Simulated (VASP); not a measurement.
# Ta (Im-3m) in VASP: single point with PBEsol

Aim: the single point of Ta with PBEsol.

All numbers are computed with VASP 6.6.1; they aren't measurements. Logs are shortened: lines on timing, memory, paths and dates and some standing lists are left out, and cuts for length are marked.

## 1. The cell of the first run

Symmetry: Im-3m, No. 229, cubic system. The conventional cell has a = 3.283 Å, b = 3.283 Å, c = 3.283 Å, α = 90.00°, β = 90.00°, γ = 90.00°. Ta (site symmetry m-3m) has 14 Ta at 2.84 to 3.28 Å within 3.7 Å.

## 2. Single point, PBEsol

INCAR

```
SYSTEM = Ta
PREC     = Accurate       ! precision mode
ENCUT    = 500            ! plane-wave cutoff, eV
EDIFF    = 1E-6           ! SCF threshold, eV
ISMEAR   = -1             ! smearing method
SIGMA    = 0.1            ! smearing width, eV
LREAL    = .FALSE.        ! projectors in reciprocal space
LASPH    = .TRUE.         ! aspherical terms in the spheres
NELM     = 120            ! most SCF steps
ALGO     = Normal         ! electronic algorithm
ISIF     = 2              ! what is computed and relaxed
LWAVE    = .FALSE.        ! write WAVECAR
LCHARG   = .FALSE.        ! write CHGCAR
GGA      = PS             ! functional
NBANDS   = 12             ! bands
GGA_COMPAT= .FALSE.
```

KPOINTS

```
regular mesh
0
G
  9 9 9
  0 0 0
```

POSCAR

```
Ta
1.0
   -1.6413214867      1.6413214867      1.6413214867
    1.6413214867     -1.6413214867      1.6413214867
    1.6413214867      1.6413214867     -1.6413214867
Ta
1
Direct
    0.0000000000      0.0000000000      0.0000000000
```

Potentials or basis: VASP PAW PBE potentials, release 64 (Ta_pv).

Run with:

```bash
> cat potpaw_PBE.64/Ta_pv/POTCAR > POTCAR
> mpirun -np 1 vasp_std > vasp.out
```

OUTCAR:

```text
SYSTEM = Ta
   PREC = Accurate
   ENCUT = 500
   EDIFF = 1E-6
   ISMEAR = -1
   LREAL = .FALSE.
   LASPH = .TRUE.
   NELM = 120
   ISIF = 2
   GGA = PS

 ion  position               nearest neighbor table
   1  0.000  0.000  0.000-

  LATTYP: Found a body centered cubic cell.
 ALAT       =     3.2826429734

  Lattice vectors:

 A1 = (  -1.6413214867,   1.6413214867,   1.6413214867)
 A2 = (   1.6413214867,  -1.6413214867,   1.6413214867)
 A3 = (   1.6413214867,   1.6413214867,  -1.6413214867)

Analysis of symmetry for initial positions (statically):
=====================================================================
 Subroutine PRICEL returns:
 Original cell was already a primitive cell.

 Routine SETGRP: Setting up the symmetry group for a
 body centered cubic supercell.

 Subroutine GETGRP returns: Found 48 space group operations
 (whereof 48 operations were pure point group operations)
 out of a pool of 48 trial point group operations.

The static configuration has the point symmetry O_h .

Analysis of symmetry for dynamics (positions and initial velocities):
=====================================================================
 Subroutine PRICEL returns:
 Original cell was already a primitive cell.

 Routine SETGRP: Setting up the symmetry group for a
 body centered cubic supercell.

 Subroutine GETGRP returns: Found 48 space group operations
 (whereof 48 operations were pure point group operations)
 out of a pool of 48 trial point group operations.

The dynamic configuration has the point symmetry O_h .

 Subroutine INISYM returns: Found 48 space group operations
 (whereof 48 operations are pure point group operations),
 and found     1 'primitive' translations

----------------------------------------------------------------------------------------

                                     Primitive cell

  volume of cell :      17.6865

  direct lattice vectors                    reciprocal lattice vectors
    -1.641321487  1.641321487  1.641321487     0.000000000  0.304632581  0.304632581
     1.641321487 -1.641321487  1.641321487     0.304632581  0.000000000  0.304632581
     1.641321487  1.641321487 -1.641321487     0.304632581  0.304632581  0.000000000

  length of vectors
     2.842852207  2.842852207  2.842852207     0.430815527  0.430815527  0.430815527

  position of ions in fractional coordinates (direct lattice)
[... 76 lines left out ...]
   NELM   =    120;   NELMIN=  2; NELMDL= -5     # of ELM steps
   EDIFF  = 0.1E-05   stopping-criterion for ELM
   LREAL  =      F    real-space projection
[... 7 lines left out ...]
   TEBEG  =    0.0;   TEEND  =   0.0 temperature during run
   PSTRESS=    0.0 pullay stress
   NELECT =      11.0000    total number of electrons
   NUPDOWN=      -1.0000    fix difference up-down
   EMIN   =  10.00;   EMAX   =-10.00  energy-range for DOS
   EFERMI =   0.00;   METHOD = LEGACY
   ISMEAR =    -1;   SIGMA  =   0.10  broadening in eV -4-tet -1-fermi 0-gaus
   EFERMI_NEDOS =   21; number of points for ismear=-14 and -15
   IALGO  =     38    algorithm
   IMIX   =      4    mixing-type and parameters
     AMIX     =   0.40;   BMIX     =  1.00
     AMIX_MAG =   1.60;   BMIX_MAG =  1.00
  volume/ion in A,a.u.               =      17.69       119.35
  Fermi-wavevector in a.u.,A,eV,Ry     =   1.397415  2.640731 26.569032  1.952769
  Thomas-Fermi vector in A             =   2.520674
   LORBIT       =      0    0 simple, 1 ext, 2 COOP (PROOUT), +10 PAW based schemes
   GGA     = PS    functional components
   LHFCALC =     F    Hartree Fock is set to
   AEXX    =    0.0000 exact exchange contribution
   IVDW    =     0    specifies the selected vdW correction
   LEPSILON=     F    determine dielectric tensor
   LRPA    =     F    only Hartree local field effects (RPA)
 non-spin polarized calculation
  energy-cutoff  :      500.00
  volume of cell :       17.69
 maximum number of plane-waves:       462
 NGX is ok and might be reduce to    24

 number of electron      11.0000002 magnetization

 Free energy of the ion-electron system (eV)
  ---------------------------------------------------
  ext. energy  EPLUGINS =         0.00000000
  ---------------------------------------------------
  free energy    TOTEN  =       -12.56142893 eV

  energy without entropy =      -12.51042666  energy(sigma->0) =      -12.53592779

 E-fermi :   5.5233     XC(G=0): -12.8211

 val. band max:        5.4907069384   @ k =   0.1111   0.1111   0.0000
 cond. band min:       5.5448042391   @ k =  -0.2222   0.2222   0.1111
 fundamental gap:      0.0540973007
 Fermi energy:         5.5233377618

 k-point     1 :       0.0000    0.0000    0.0000
  band No.  band energies     occupation
      1     -27.4774      2.00000
      2     -27.4774      2.00000
      3     -27.4774      2.00000
      4      -2.5311      2.00000
      5       6.1911      0.00252
      6       6.1911      0.00252
      7       6.1911      0.00252
      8       9.5262      0.00000
      9       9.5262      0.00000
     10      20.5943      0.00000
     11      20.5943      0.00000
     12      20.5943      0.00000
[... 331 lines left out ...]
 k-point    24 :      -0.4444   -0.4444    0.1111
  band No.  band energies     occupation
      1     -28.6032      2.00000
      2     -28.0745      2.00000
      3     -27.6792      2.00000
      4       2.2211      2.00000
      5       4.6785      1.99957
      6       4.8395      1.99786
      7       8.1205      0.00000
      8      11.5199      0.00000
      9      14.5402      0.00000
     10      16.4254      0.00000
     11      20.2147      0.00000
     12      20.3126      0.00000

 [... further k-points ...]

------------------------ aborting loop because EDIFF is reached ----------------------------------------

  FORCE on cell =-STRESS in cart. coord.  units (eV):
  Direction    XX          YY          ZZ          XY          YZ          ZX
  --------------------------------------------------------------------------------------
  -------------------------------------------------------------------------------------
  Total        0.0217652      0.0217652      0.0217652     -0.0000000      0.0000000     -0.0000000
  in kB        1.9716572      1.9716572      1.9716572     -0.0000000      0.0000000     -0.0000000
  external PRESSURE =       1.9716572 kB  Pullay stress =       0.0000000 kB

 VOLUME and BASIS-vectors are now :
 -----------------------------------------------------------------------------
  energy-cutoff  :      500.00
  volume of cell :       17.69
      direct lattice vectors                 reciprocal lattice vectors
    -1.641321487  1.641321487  1.641321487     0.000000000  0.304632581  0.304632581
     1.641321487 -1.641321487  1.641321487     0.304632581  0.000000000  0.304632581
     1.641321487  1.641321487 -1.641321487     0.304632581  0.304632581  0.000000000

 POSITION                                       TOTAL-FORCE (eV/Angst)
 -----------------------------------------------------------------------------------
      0.00000      0.00000      0.00000         0.000000      0.000000      0.000000
 -----------------------------------------------------------------------------------
    total drift:                                0.000000      0.000000      0.000000

  FREE ENERGIE OF THE ION-ELECTRON SYSTEM (eV)
  ---------------------------------------------------
  free  energy   TOTEN  =       -12.5614289346 eV

  energy  without entropy=      -12.5104266550  energy(sigma->0) =      -12.53592779
```

OSZICAR:

```text
N       E                     dE             d eps       ncg     rms          rms(c)
DAV:   1     0.548594667709E+02    0.54859E+02   -0.58270E+03   840   0.847E+02
DAV:   2    -0.122182844420E+02   -0.67078E+02   -0.65413E+02   928   0.235E+02
DAV:   3    -0.130613110570E+02   -0.84303E+00   -0.83747E+00  1000   0.254E+01
DAV:   4    -0.130632201615E+02   -0.19091E-02   -0.19089E-02   924   0.135E+00
DAV:   5    -0.130632259952E+02   -0.58338E-05   -0.58333E-05   996   0.719E-02    0.142E+01
DAV:   6    -0.126759242266E+02    0.38730E+00   -0.29813E-01   984   0.583E+00    0.694E+00
DAV:   7    -0.125632209234E+02    0.11270E+00   -0.27904E-01   956   0.508E+00    0.390E-01
DAV:   8    -0.125616275942E+02    0.15933E-02   -0.84676E-03   924   0.909E-01    0.248E-01
DAV:   9    -0.125614324464E+02    0.19515E-03   -0.49260E-04   948   0.234E-01    0.238E-02
DAV:  10    -0.125614290577E+02    0.33887E-05   -0.65789E-06   932   0.272E-02    0.459E-03
DAV:  11    -0.125614289346E+02    0.12305E-06   -0.26309E-07   520   0.563E-03
   1 F= -.12561429E+02 E0= -.12535928E+02  d E =-.510023E-01
```

stdout:

```text
POSCAR found type information on POSCAR Ta
 POSCAR found :  1 types and       1 ions
 scaLAPACK will be used
 -----------------------------------------------------------------------------
|                                                                             |
|                                                                             |
|     You enforced a specific xc type in the INCAR file but a different       |
|     I HOPE YOU KNOW WHAT YOU ARE DOING!                                     |
|                                                                             |
 -----------------------------------------------------------------------------

 LDA part: xc-table for (Slater+PW92), standard interpolation
 POSCAR, INCAR and KPOINTS ok, starting setup
 FFT: planning ... GRIDC
 FFT: planning ... GRID_SOFT
 FFT: planning ... GRID
 WAVECAR not read
 entering main loop
```

Wall time 8.1 s (1 thread of Intel Xeon 8481C, shared host); peak memory 0.14 GiB.

Results:

* Free energy: -12.5614 eV
* Pressure: 0.2 GPa
* Band gap on the k mesh: zero (an odd number of electrons rules out a gap without spin polarisation)

Levels at points of the mesh, in eV from the Fermi level:
| k point | band 3 | band 4 | band 5 | band 6 | band 7 | band 8 |
| --- | --- | --- | --- | --- | --- | --- |
| (0.00, 0.00, 0.00) | -33.00 | -8.05 | 0.67 | 0.67 | 0.67 | 4.00 |

Caveat: the PAW data sets were made with another functional, which shifts forces and pressure a little; spin-orbit coupling is left out, which moves the levels of the heavy elements.

The gap in the log of VASP goes by the Fermi energy; the results here count the filled bands.